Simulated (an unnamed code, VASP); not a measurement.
# Two plane-wave programs on Cr

INCAR

```
SYSTEM = Cr
  ALGO = Normal
  EDIFF = 1E-6
  ENCUT = 520
  ISIF = 2
  ISMEAR = -1
  LASPH = .True.
  LCHARG = .False.
  LREAL = .False.
  LWAVE = .False.
  NBANDS = 25
  NELM = 60
  PREC = Accurate
  SIGMA = 0.1
```

File KPOINTS:

```
k-points
0
Gamma
  10 10 16
  0 0 0
```

File POSCAR:

```
Cr
1.0
    4.3113315789      0.0000000000      0.0000000000
   -2.1556657894      3.7337226714      0.0000000000
    0.0000000000      0.0000000000      2.3158941225
Cr
3
Direct
    1.0000000000      0.0000000000      0.0000000000
    0.3333333333      0.6666666667      0.5000000000
    0.6666666667      0.3333333333      0.5000000000
```

Input for the unnamed code:

```yaml
crystal:
  lattice:
    - [4.3113315789, 0.0, 0.0]
    - [-2.1556657894, 3.7337226714, 0.0]
    - [0.0, 0.0, 2.3158941225]
  atoms:
    - { symbol: Cr, position: [1.0, 0.0, 0.0] }
    - { symbol: Cr, position: [0.3333333333, 0.6666666667, 0.5] }
    - { symbol: Cr, position: [0.6666666667, 0.3333333333, 0.5] }
hamiltonian:
  xc: lda
  pseudopotentials:
    kind: paw
    paw:
      Cr: "pseudopotentials/Cr.paw"
basis:
  ecutwfc: 420
  fft_grid_basis: typed
kpoints:
  mp_grid: { grid: [10, 10, 16], shift: [0, 0, 0] }
magnetization:
  spin_polarized: false
scf:
  occupations: { method: fermi_dirac, width: 0.1 }
  lower_state_search: "off"
output:
  stress: true
  write_density: true
  write_potential: true
  elf: true
  volumetric_format: npy
```

Alike in both runs: task single point; functional LDA; k mesh 10 × 10 × 16; occupations fermi-dirac, width 0.1 eV; no spin polarisation.

```csv
,VASP,unnamed code
version,VASP 6.6.1,unnamed code
potentials or method,"VASP PAW LDA potentials, release 64 (Cr_pv), cutoff 520 eV","plane waves (420 eV) with PAW, scalar-relativistic"
valence electrons in the cell,36,42
```

The unnamed code gave:

```
pressure (GPa)                                                : -24.6
traceless stress, the component that is largest in VASP (GPa) : -1.01
```

Question: Estimate VASP's values.

Answer: Pressure (GPa): -24.5; traceless stress, the component that is largest in VASP (GPa): -1.03.

LDA's correlation is that of Perdew and Zunger in VASP and of Perdew and Wang (1992) in the unnamed code. VASP's potentials hold 36 valence electrons a cell and the unnamed code's 42, so a difference there can come from the potentials and not from the codes.

How long it took:

|  | unnamed code | VASP |
| --- | --- | --- |
| wall time | 3.7 s | not given |
| run on | 2 threads | 1 core |
| processor | Arm Neoverse V2 | AMD EPYC 7R43 (Zen 3) |
| launch command | not recorded | `mpirun -np 1 vasp_std > vasp.out` |

Each time is that of a single run on a shared host, so it is rough. A time includes anything else that the run computed. The unnamed code was a development build. These times show the scale of the cost.
